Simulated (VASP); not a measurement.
# B in VASP: notebook, part 2 of 2

VASP 6.6.1. The steps go on from the part before.

## 4. Relaxation of cell and atoms, PBE

The input, INCAR:

```
PREC     = Accurate       # precision mode
ENCUT    = 500            # plane-wave cutoff, eV
EDIFF    = 1E-7           # SCF threshold, eV
ISMEAR   = 0              # smearing method
SIGMA    = 0.1            # smearing width, eV
LREAL    = False          # projectors in reciprocal space
LASPH    = True           # aspherical terms in the spheres
NELM     = 120            # most SCF steps
ALGO     = Normal         # electronic algorithm
ISIF     = 3              # what is computed and relaxed
LWAVE    = False          # write WAVECAR
LCHARG   = False          # write CHGCAR
GGA      = PE             # functional
IBRION   = 2              # ionic algorithm
NSW      = 90             # ionic steps
EDIFFG   = -0.04          # ionic threshold
GGA_COMPAT= False        
NELMIN   = 4
```

The input, KPOINTS:

```
Automatic mesh
0
Gamma
  4 4 4
```

The input, POSCAR:

```
B
1.0
    4.0292435500      0.0000000000      0.0000000000
    0.0000000000      4.0292435500      0.0000000000
    0.0000000000      0.0000000000      4.0825906900
B
8
Direct
    0.7416663700      0.2474605900      0.0000000000
    0.2583336300      0.7525394100      0.0000000000
    0.7525394100      0.7416663700      0.5000000000
    0.2474605900      0.2583336300      0.5000000000
    0.7416663700      0.7525394100      0.0000000000
    0.2583336300      0.2474605900      0.0000000000
    0.7525394100      0.2583336300      0.5000000000
    0.2474605900      0.7416663700      0.5000000000
```

Potentials or basis: VASP PAW PBE potentials, release 64 (B).

Command:

```bash
$ cat potpaw_PBE.64/B/POTCAR > POTCAR
$ mpirun -np 1 vasp_std > vasp.out
```

OUTCAR:

```text
PREC = Accurate
   ENCUT = 500
   EDIFF = 1E-7
   ISMEAR = 0
   LREAL = False
   LASPH = True
   NELM = 120
   ISIF = 3
   GGA = PE
   IBRION = 2
   NSW = 90
   EDIFFG = -0.04
   NELMIN = 4

 ion  position               nearest neighbor table
   1  0.742  0.247  0.000-   6 1.95   5 1.99   5 2.04   7 2.04   7 2.04   6 2.08
   2  0.258  0.753  0.000-   5 1.95   6 1.99   6 2.04   8 2.04   8 2.04   5 2.08
   3  0.753  0.742  0.500-   7 1.95   8 1.99   8 2.04   5 2.04   5 2.04   7 2.08
   4  0.247  0.258  0.500-   8 1.95   7 1.99   7 2.04   6 2.04   6 2.04   8 2.08
   5  0.742  0.753  0.000-   2 1.95   1 1.99   1 2.04   3 2.04   3 2.04   2 2.08
   6  0.258  0.247  0.000-   1 1.95   2 1.99   2 2.04   4 2.04   4 2.04   1 2.08
   7  0.753  0.258  0.500-   3 1.95   4 1.99   4 2.04   1 2.04   1 2.04   3 2.08
   8  0.247  0.742  0.500-   4 1.95   3 1.99   3 2.04   2 2.04   2 2.04   4 2.08

  LATTYP: Found a simple tetragonal cell.
 ALAT       =     4.0292435500
 C/A-ratio  =     1.0132399889

  Lattice vectors:

 A1 = (   4.0292435500,   0.0000000000,   0.0000000000)
 A2 = (   0.0000000000,   4.0292435500,   0.0000000000)
 A3 = (   0.0000000000,   0.0000000000,   4.0825906900)

Analysis of symmetry for initial positions (statically):
=====================================================================
[... 172 lines left out ...]

 number of electron      23.9999999 magnetization

 Free energy of the ion-electron system (eV)
  ---------------------------------------------------
  ext. energy  EPLUGINS =         0.00000000
  ---------------------------------------------------
  free energy    TOTEN  =       -43.27056795 eV

  energy without entropy =      -43.25902900  energy(sigma->0) =      -43.26479847

------------------------ aborting loop because EDIFF is reached ----------------------------------------

  FORCE on cell =-STRESS in cart. coord.  units (eV):
  Direction    XX          YY          ZZ          XY          YZ          ZX
  --------------------------------------------------------------------------------------
  -------------------------------------------------------------------------------------
  Total      -12.5927017    -12.5927017    -15.2846653     -0.0000000      0.0000000      0.0000000
  in kB     -304.4013801   -304.4013801   -369.4737915     -0.0000000      0.0000000      0.0000000
  external PRESSURE =    -326.0921839 kB  Pullay stress =       0.0000000 kB
[... 239 lines left out ...]
--------------------------------------- Ionic step        7  -------------------------------------------

 number of electron      23.9999997 magnetization

 Free energy of the ion-electron system (eV)
  ---------------------------------------------------
  ext. energy  EPLUGINS =         0.00000000
  ---------------------------------------------------
  free energy    TOTEN  =       -44.80021423 eV

  energy without entropy =      -44.79324946  energy(sigma->0) =      -44.79673185

 E-fermi :   6.6172     XC(G=0): -12.3618

 val. band max:        6.4878287691   @ k =   0.5000   0.2500   0.2500
 cond. band min:       6.7919211200   @ k =   0.2500   0.2500   0.2500
 fundamental gap:      0.3040923509
 Fermi energy:         6.6172343291

 k-point     1 :       0.0000    0.0000    0.0000
  band No.  band energies     occupation
      1      -8.7621      2.00000
      2      -1.2259      2.00000
      3      -1.2258      2.00000
      4      -1.2254      2.00000
      5       0.7518      2.00000
      6       0.7518      2.00000
[... 384 lines left out ...]
  FREE ENERGIE OF THE ION-ELECTRON SYSTEM (eV)
  ---------------------------------------------------
  free  energy   TOTEN  =       -44.8002142321 eV

  energy  without entropy=      -44.7932494596  energy(sigma->0) =      -44.79673185

 reached required accuracy - stopping structural energy minimisation
```

OSZICAR:

```text
N       E                     dE             d eps       ncg     rms          rms(c)
DAV:   1     0.332200968162E+02    0.33220E+02   -0.10722E+04   612   0.123E+03
DAV:   2    -0.408625764891E+02   -0.74083E+02   -0.71385E+02   873   0.188E+02
DAV:   3    -0.432663846027E+02   -0.24038E+01   -0.22819E+01   746   0.304E+01
[... 58 lines left out ...]
DAV:   2    -0.448007349239E+02    0.90442E-03   -0.45031E-03   748   0.508E-01    0.132E-01
DAV:   3    -0.448002213501E+02    0.51357E-03   -0.75850E-04   703   0.170E-01    0.171E-02
DAV:   4    -0.448002143939E+02    0.69562E-05   -0.70223E-05   690   0.568E-02    0.564E-03
DAV:   5    -0.448002142245E+02    0.16935E-06   -0.31899E-06   768   0.120E-02    0.197E-03
DAV:   6    -0.448002142321E+02   -0.76129E-08   -0.22634E-07   411   0.324E-03
   7 F= -.44800214E+02 E0= -.44796732E+02  d E =-.291018E-02
```

Wall time 82 s (1 thread of Intel Xeon 8481C, shared host); peak memory 0.16 GiB.

Results:

- Free energy: -44.8002 eV
- Relaxed volume: 6.74 Å³/atom
- Relaxed cell: a = 3.777 Å, b = 3.777 Å, c = 3.777 Å, α = 90.00°, β = 90.00°, γ = 90.00°
- Space group after relaxing (to 0.1 Å): Pm-3m (No. 221)
- Energy gained by relaxing: 191.2 meV/atom
- Ionic steps: 7
- Pressure after relaxing: 0.2 GPa
- Largest force after relaxing: 0.014 eV/Å
- Band gap on the k mesh: zero (bands 12 and 13 overlap by 6.87 eV)

Forces in eV/Å, atoms in the order of the input:
```
B    0.001 -0.014  0.000
B   -0.001  0.014  0.000
B    0.014  0.001  0.000
B   -0.014 -0.001  0.000
B    0.001  0.014  0.000
B   -0.001 -0.014  0.000
B    0.014 -0.001  0.000
B   -0.014  0.001  0.000
```

The path:
```
step  energy change (eV)  largest force (eV/Å)  pressure (GPa)  volume (Å³)
   1              0.0000                0.1314          -32.61        66.28
   2             -1.3956                0.3566           12.72        51.38
   3             -1.4917                0.3331            0.54        53.89
   4             -1.4914                0.3305           -0.45        54.12
   5             -1.5209                0.1467           -0.42        54.04
   6             -1.5267                0.0284           -0.27        53.99
   7             -1.5296                0.0141            0.21        53.88
```

Final structure:
```yaml
crystal:
  lattice:
    - [3.77713, 0.00000, 0.00000]
    - [0.00000, 3.77713, 0.00000]
    - [0.00000, 0.00000, 3.77672]
  atoms:
    - { symbol: B, position: [0.74996, 0.25032, 0.00000] }
    - { symbol: B, position: [0.25004, 0.74968, 0.00000] }
    - { symbol: B, position: [0.74968, 0.74996, 0.50000] }
    - { symbol: B, position: [0.25032, 0.25004, 0.50000] }
    - { symbol: B, position: [0.74996, 0.74968, 0.00000] }
    - { symbol: B, position: [0.25004, 0.25032, 0.00000] }
    - { symbol: B, position: [0.74968, 0.25004, 0.50000] }
    - { symbol: B, position: [0.25032, 0.74996, 0.50000] }
```

Caveat: the k points lie up to 0.42 Å⁻¹ apart in the final cell, too coarse for converged energies and pressures of a metal; the volume moved by over 15 % at a fixed basis, so the end points are rough.

## 5. Summary

| task | cell | k mesh | gap on the mesh (eV) | pressure (GPa) | relaxed volume (Å³/atom) | largest force (eV/Å) |
| --- | --- | --- | --- | --- | --- | --- |
| single point | a = 4.029, b = 4.029, c = 4.083 Å, 8 atoms, atomic positions A | 4 × 4 × 4 | none | -32.6 | - | 0.13 |
| relaxation of cell and atoms | relaxed from a = 1.890 Å, 1 atom, atomic positions B | 28 × 28 × 28 | none | 0.0 | 6.70 | - |
| relaxation of cell and atoms | relaxed from a = 4.029, b = 4.029, c = 4.083 Å, 8 atoms, atomic positions A | 4 × 4 × 4 | none | 0.2 | 6.74 | 0.01 |

Alike in all rows: level PBE; potentials or basis VASP PAW PBE potentials, release 64 (B); no spin polarisation; cutoff (eV) 500; smearing gaussian 0.1 eV.

Caveats: some runs use coarse meshes; an odd number of electrons without spin polarisation forces a metal (at least some runs); a magnetic or distorted state may lie lower (at least some runs); the volume moved by over 15 % at a fixed basis, so the end points are rough (at least some runs).

Absolute energies hang on the potentials; compare differences alone.

The gap in the log of VASP goes by the Fermi energy; the results here count the filled bands.